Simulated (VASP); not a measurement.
# CoSi (P1) in VASP: single point with PBE

Aim: the single point of CoSi with PBE.

All numbers are computed with VASP 6.6.1; they aren't measurements. Logs are shortened: lines on timing, memory, paths and dates and some standing lists are left out, and cuts for length are marked.

### Step 1. The cell of the first run

The typed cell holds 8 atoms: a = 4.431 Å, b = 4.431 Å, c = 4.431 Å, α = 90.00°, β = 90.00°, γ = 90.00°.

### Step 2. Single point, PBE (atoms moved at random)

The input, INCAR:

```
SYSTEM = CoSi
  PREC = Accurate
  ENCUT = 520
  EDIFF = 1E-6
  ISMEAR = 0
  SIGMA = 0.15
  LREAL = .False.
  LASPH = .True.
  NELM = 60
  ALGO = Fast
  ISIF = 2
  LWAVE = .False.
  LCHARG = .False.
  GGA = PE
  NBANDS = 36
```

The input, KPOINTS:

```
regular mesh
0
Gamma
  10 10 10
  0 0 0
```

The input, POSCAR:

```
CoSi
1.0
    4.4308490603      0.0000000000      0.0000000000
    0.0000000000      4.4308490603      0.0000000000
    0.0000000000      0.0000000000      4.4308490603
Co Si
4 4
Direct
    0.1689180567      0.1118842475      0.1541720534
    0.3539350082      0.8592462952      0.6543109647
    0.6695561509      0.3470306114      0.8907478731
    0.8620033830      0.6891146962      0.3538299354
    0.8225867335      0.8083550390      0.8285866278
    0.6473384873      0.1293602821      0.3117992158
    0.3468040767      0.6667265492      0.1720785044
    0.1288581037      0.3882822795      0.6344748253
```

Potentials or basis: VASP PAW PBE potentials, release 64 (Co, Si).

The run is started by

```
$ cat potpaw_PBE.64/Co/POTCAR potpaw_PBE.64/Si/POTCAR > POTCAR
$ mpirun -np 1 vasp_std > vasp.out
```

OUTCAR:

```text
SYSTEM = CoSi
   PREC = Accurate
   ENCUT = 520
   EDIFF = 1E-6
   ISMEAR = 0
   LREAL = .False.
   LASPH = .True.
   NELM = 60
   ISIF = 2
   GGA = PE

 ion  position               nearest neighbor table
   1  0.169  0.112  0.154-   7 2.13   6 2.23   6 2.42   8 2.46   4 2.48   5 2.50   7 2.58   2 2.61
                             8 2.61   2 2.61   3 2.71   3 2.71   4 3.03
   2  0.354  0.859  0.654-   5 2.23   7 2.30   8 2.31   6 2.33   7 2.45   5 2.49   8 2.55   1 2.61
                             1 2.61   4 2.66   4 2.72   3 2.78   3 2.86
   3  0.670  0.347  0.891-   6 2.10   5 2.17   8 2.34   7 2.37   5 2.50   8 2.66   4 2.69   1 2.71
                             1 2.71   6 2.74   2 2.78   2 2.86   4 2.95
   4  0.862  0.689  0.354-   8 2.17   5 2.18   6 2.18   7 2.30   5 2.39   7 2.42   1 2.48   6 2.66
                             2 2.66   3 2.69   2 2.72   3 2.95   1 3.03
   5  0.823  0.808  0.829-   3 2.17   4 2.18   2 2.23   4 2.39   8 2.46   2 2.49   3 2.50   1 2.50
                             7 2.67   6 2.69   6 2.81   7 2.85   8 3.03
   6  0.647  0.129  0.312-   3 2.10   4 2.18   1 2.23   2 2.33   1 2.42   7 2.52   4 2.66   5 2.69
                             3 2.74   7 2.80   5 2.81   8 2.81   8 2.94
   7  0.347  0.667  0.172-   1 2.13   4 2.30   2 2.30   3 2.37   4 2.42   2 2.45   6 2.52   8 2.58
                             1 2.58   5 2.67   6 2.80   5 2.85   8 2.85
   8  0.129  0.388  0.634-   4 2.17   2 2.31   3 2.34   5 2.46   1 2.46   2 2.55   7 2.58   1 2.61
                             3 2.66   6 2.81   7 2.85   6 2.94   5 3.03

  LATTYP: Found a simple cubic cell.
 ALAT       =     4.4308490603

  Lattice vectors:

 A1 = (   4.4308490603,   0.0000000000,   0.0000000000)
 A2 = (   0.0000000000,   4.4308490603,   0.0000000000)
 A3 = (   0.0000000000,   0.0000000000,   4.4308490603)

Analysis of symmetry for initial positions (statically):
=====================================================================
 Subroutine PRICEL returns:
 Original cell was already a primitive cell.

 Routine SETGRP: Setting up the symmetry group for a
 simple cubic supercell.

 Subroutine GETGRP returns: Found  1 space group operations
 (whereof  1 operations were pure point group operations)
 out of a pool of 48 trial point group operations.

The static configuration has the point symmetry C_1 .

Analysis of symmetry for dynamics (positions and initial velocities):
=====================================================================
 Subroutine PRICEL returns:
 Original cell was already a primitive cell.

 Routine SETGRP: Setting up the symmetry group for a
 simple cubic supercell.

 Subroutine GETGRP returns: Found  1 space group operations
 (whereof  1 operations were pure point group operations)
 out of a pool of 48 trial point group operations.

The dynamic configuration has the point symmetry C_1 .

 Subroutine INISYM returns: Found  1 space group operations
 (whereof  1 operations are pure point group operations),
 and found     1 'primitive' translations

----------------------------------------------------------------------------------------

                                     Primitive cell

  volume of cell :      86.9883

  direct lattice vectors                    reciprocal lattice vectors
     4.430849060  0.000000000  0.000000000     0.225690378  0.000000000  0.000000000
     0.000000000  4.430849060  0.000000000     0.000000000  0.225690378  0.000000000
     0.000000000  0.000000000  4.430849060     0.000000000  0.000000000  0.225690378

  length of vectors
     4.430849060  4.430849060  4.430849060     0.225690378  0.225690378  0.225690378

  position of ions in fractional coordinates (direct lattice)
     0.168918057  0.111884248  0.154172053
     0.353935008  0.859246295  0.654310965
     0.669556151  0.347030611  0.890747873
     0.862003383  0.689114696  0.353829935
     0.822586734  0.808355039  0.828586628
     0.647338487  0.129360282  0.311799216
     0.346804077  0.666726549  0.172078504
     0.128858104  0.388282279  0.634474825

  ion indices of the primitive-cell ions
   primitive index   ion index
                 1           1
                 2           2
                 3           3
                 4           4
                 5           5
                 6           6
                 7           7
                 8           8

----------------------------------------------------------------------------------------

 KPOINTS: regular mesh

Automatic generation of k-mesh.
 Grid dimensions read from file:
 generate k-points for:   10   10   10

 Generating k-lattice:

  Cartesian coordinates                     Fractional coordinates (reciprocal lattice)
     0.022569038  0.000000000  0.000000000     0.100000000  0.000000000  0.000000000
     0.000000000  0.022569038  0.000000000     0.000000000  0.100000000  0.000000000
     0.000000000  0.000000000  0.022569038     0.000000000  0.000000000  0.100000000

  Length of vectors
     0.022569038  0.022569038  0.022569038

  Shift w.r.t. Gamma in fractional coordinates (k-lattice)
     0.000000000  0.000000000  0.000000000

 Subroutine IBZKPT returns following result:
 ===========================================

 Found    504 irreducible k-points:

 Following reciprocal coordinates:
            Coordinates               Weight
  0.000000  0.000000  0.000000      1.000000
  0.100000  0.000000  0.000000      2.000000
  0.000000  0.100000  0.000000      2.000000
  0.000000  0.000000  0.100000      2.000000
  0.200000  0.000000  0.000000      2.000000
  0.000000  0.200000  0.000000      2.000000
[... 16 lines left out ...]
  0.200000  0.100000  0.000000      2.000000
  0.000000  0.200000  0.100000      2.000000
 [... further k-points ...]
   k-points           NKPTS =    504   k-points in BZ     NKDIM =    504   number of bands    NBANDS=     36
   number of dos      NEDOS =    301   number of ions     NIONS =      8
   total plane-waves  NPLWV =  46656
   dimension x,y,z NGX =    36 NGY =   36 NGZ =   36
   dimension x,y,z NGXF=    72 NGYF=   72 NGZF=   72
   ions per type =               4   4
   NGX,Y,Z   is equivalent  to a cutoff of  13.51, 13.51, 13.51 a.u.
   NGXF,Y,Z  is equivalent  to a cutoff of  27.01, 27.01, 27.01 a.u.
 SYSTEM =  CoSi
   PREC   = accura    normal or accurate (medium, high low for compatibility)
   ISTART =      0    job   : 0-new  1-cont  2-samecut
   ICHARG =      2    charge: 1-file 2-atom 10-const
   ISPIN  =      1    spin polarized calculation?
   LNONCOLLINEAR =      F non collinear calculations
   LSORBIT =      F    spin-orbit coupling
   LASPH  =      T    aspherical Exc in radial PAW
   ENCUT  =  520.0 eV  38.22 Ry    6.18 a.u.   8.24  8.24  8.24*2*pi/ulx,y,z
   NELM   =     60;   NELMIN=  2; NELMDL= -5     # of ELM steps
   EDIFF  = 0.1E-05   stopping-criterion for ELM
   LREAL  =      F    real-space projection
   EDIFFG = 0.1E-04   stopping-criterion for IOM
   NSW    =      0    number of steps for IOM
   IBRION =     -1    ionic relax: 0-MD 1-quasi-New 2-CG
   NFREE  =      0    steps in history (QN), initial steepest desc. (CG)
   ISIF   =      2    stress and relaxation
   ISYM   =      2    0-nonsym 1-usesym 2-fastsym
   POTIM  = 0.5000    time-step for ionic-motion
   TEBEG  =    0.0;   TEEND  =   0.0 temperature during run
   PSTRESS=    0.0 pullay stress
   NELECT =      52.0000    total number of electrons
   NUPDOWN=      -1.0000    fix difference up-down
   EMIN   =  10.00;   EMAX   =-10.00  energy-range for DOS
   EFERMI =   0.00;   METHOD = LEGACY
   ISMEAR =     0;   SIGMA  =   0.15  broadening in eV -4-tet -1-fermi 0-gaus
   EFERMI_NEDOS =   21; number of points for ismear=-14 and -15
   IALGO  =     68    algorithm
   IMIX   =      4    mixing-type and parameters
     AMIX     =   0.40;   BMIX     =  1.00
     AMIX_MAG =   1.60;   BMIX_MAG =  1.00
  volume/ion in A,a.u.               =      10.87        73.38
  Fermi-wavevector in a.u.,A,eV,Ry     =   1.379079  2.606080 25.876343  1.901858
  Thomas-Fermi vector in A             =   2.504081
   LORBIT       =      0    0 simple, 1 ext, 2 COOP (PROOUT), +10 PAW based schemes
   GGA     = PE    functional components
   LHFCALC =     F    Hartree Fock is set to
   AEXX    =    0.0000 exact exchange contribution
   IVDW    =     0    specifies the selected vdW correction
   LEPSILON=     F    determine dielectric tensor
   LRPA    =     F    only Hartree local field effects (RPA)
 non-spin polarized calculation
 RMM-DIIS sequential band-by-band and
 Gauss-broadening in eV      SIGMA  =   0.15
  energy-cutoff  :      520.00
  volume of cell :       86.99
 maximum number of plane-waves:      2367
 NGX is ok and might be reduce to    36

 number of electron      52.0000000 magnetization

 Free energy of the ion-electron system (eV)
  ---------------------------------------------------
  ext. energy  EPLUGINS =         0.00000000
  ---------------------------------------------------
  free energy    TOTEN  =       -52.88788466 eV

  energy without entropy =      -52.86965035  energy(sigma->0) =      -52.87876750

 E-fermi :  12.1383     XC(G=0): -12.8321

 val. band max:       12.1361633493   @ k =   0.5000   0.5000   0.1000
 cond. band min:      12.1429335683   @ k =  -0.2000   0.1000   0.1000
 fundamental gap:      0.0067702189
 Fermi energy:        12.1383239874

 k-point     1 :       0.0000    0.0000    0.0000
  band No.  band energies     occupation
      1      -1.6706      2.00000
      2       3.4320      2.00000
      3       3.7759      2.00000
      4       4.1604      2.00000
      5       6.3410      2.00000
      6       6.7467      2.00000
[... 28 lines left out ...]
     35      15.9440      0.00000
     36      17.0010      0.00000

 k-point     2 :       0.1000    0.0000    0.0000
  band No.  band energies     occupation
      1      -1.5971      2.00000
      2       3.0149      2.00000
      3       4.0068      2.00000
      4       4.2642      2.00000
      5       6.3608      2.00000
      6       6.4772      2.00000
[... 28 lines left out ...]
     35      16.2650      0.00000
     36      17.1760      0.00000

 k-point     3 :       0.0000    0.1000    0.0000
  band No.  band energies     occupation
      1      -1.5987      2.00000
      2       3.1891      2.00000
      3       3.6555      2.00000
      4       4.4121      2.00000
      5       6.1624      2.00000
      6       6.8207      2.00000
[... 28 lines left out ...]
     35      16.1762      0.00000
     36      17.2024      0.00000

 k-point     4 :       0.0000    0.0000    0.1000
  band No.  band energies     occupation
      1      -1.5969      2.00000
      2       3.0757      2.00000
      3       3.8399      2.00000
      4       4.3613      2.00000
      5       6.1734      2.00000
      6       6.7166      2.00000
[... 28 lines left out ...]
     35      16.2544      0.00000
     36      17.2168      0.00000

 k-point     5 :       0.2000    0.0000    0.0000
  band No.  band energies     occupation
      1      -1.3782      2.00000
      2       2.3292      2.00000
      3       4.2089      2.00000
      4       4.5491      2.00000
      5       6.2469      2.00000
      6       6.5114      2.00000
[... 655 lines left out ...]
 k-point    22 :       0.0000   -0.1000    0.1000
  band No.  band energies     occupation
      1      -1.5254      2.00000
      2       3.1883      2.00000
      3       3.3734      2.00000
      4       4.5127      2.00000
      5       6.1618      2.00000
      6       6.9111      2.00000
[... 28 lines left out ...]
     35      16.6508      0.00000
     36      17.3794      0.00000

 k-point    23 :       0.2000    0.1000    0.0000
  band No.  band energies     occupation
      1      -1.3080      2.00000
      2       2.3480      2.00000
      3       3.7669      2.00000
      4       4.9178      2.00000
      5       6.0474      2.00000
      6       6.6736      2.00000
[... 28 lines left out ...]
     35      17.0177      0.00000
     36      17.2669      0.00000

 k-point    24 :       0.0000    0.2000    0.1000
  band No.  band energies     occupation
      1      -1.3119      2.00000
      2       2.4427      2.00000
      3       3.6431      2.00000
      4       4.9372      2.00000
      5       5.8333      2.00000
      6       6.6528      2.00000
[... 28 lines left out ...]
     35      16.7780      0.00000
     36      17.2582      0.00000

 [... further k-points ...]

------------------------ aborting loop because EDIFF is reached ----------------------------------------

  FORCE on cell =-STRESS in cart. coord.  units (eV):
  Direction    XX          YY          ZZ          XY          YZ          ZX
  --------------------------------------------------------------------------------------
  -------------------------------------------------------------------------------------
  Total        3.7478878      7.0159118      5.9336497     -1.9742864     -2.3740080     -0.3466734
  in kB       69.0297489    129.2212205    109.2877841    -36.3630129    -43.7252093     -6.3851380
  external PRESSURE =     102.5129179 kB  Pullay stress =       0.0000000 kB

 VOLUME and BASIS-vectors are now :
 -----------------------------------------------------------------------------
  energy-cutoff  :      520.00
  volume of cell :       86.99
      direct lattice vectors                 reciprocal lattice vectors
     4.430849060  0.000000000  0.000000000     0.225690378  0.000000000  0.000000000
     0.000000000  4.430849060  0.000000000     0.000000000  0.225690378  0.000000000
     0.000000000  0.000000000  4.430849060     0.000000000  0.000000000  0.225690378

 POSITION                                       TOTAL-FORCE (eV/Angst)
 -----------------------------------------------------------------------------------
      0.74845      0.49574      0.68311        -1.648465      2.787528     -1.002034
      1.56823      3.80719      2.89915        -0.270849      0.459133      0.040203
      2.96670      1.53764      3.94677        -1.525722      0.090708     -2.028939
      3.81941      3.05336      1.56777        -0.776438     -2.249863     -1.044320
      3.64476      3.58170      3.67134         1.221090      2.548815      1.423604
      2.86826      0.57318      1.38154         0.706518      1.122219      2.042339
      1.53664      2.95416      0.76245         0.560306     -1.833274     -0.835065
      0.57095      1.72042      2.81126         1.733560     -2.925268      1.404213
 -----------------------------------------------------------------------------------
    total drift:                               -0.000069     -0.000058      0.000161

  FREE ENERGIE OF THE ION-ELECTRON SYSTEM (eV)
  ---------------------------------------------------
  free  energy   TOTEN  =       -52.8878846585 eV

  energy  without entropy=      -52.8696503456  energy(sigma->0) =      -52.87876750
```

Run time: 33 min. Hardware: 1 thread of Oxide Virtual Turin-like, shared host; peak memory 1.1 GiB.

Results:

- Free energy: -52.8879 eV
- Pressure: 10.3 GPa
- Largest force: 3.679 eV/Å
- Band gap on the k mesh: zero (bands 26 and 27 overlap by 0.28 eV)

Forces on the atoms (eV/Å):
```
Co  -1.648  2.788 -1.002
Co  -0.271  0.459  0.040
Co  -1.526  0.091 -2.029
Co  -0.776 -2.250 -1.044
Si   1.221  2.549  1.424
Si   0.707  1.122  2.042
Si   0.560 -1.833 -0.835
Si   1.734 -2.925  1.404
```

Caveat: the cell differs from its parent crystal (atoms moved at random); the stress differs along the axes, from 7 to 13 GPa; forces of over 1 eV/Å act on the atoms, so gaps and moduli don't describe the material at rest.
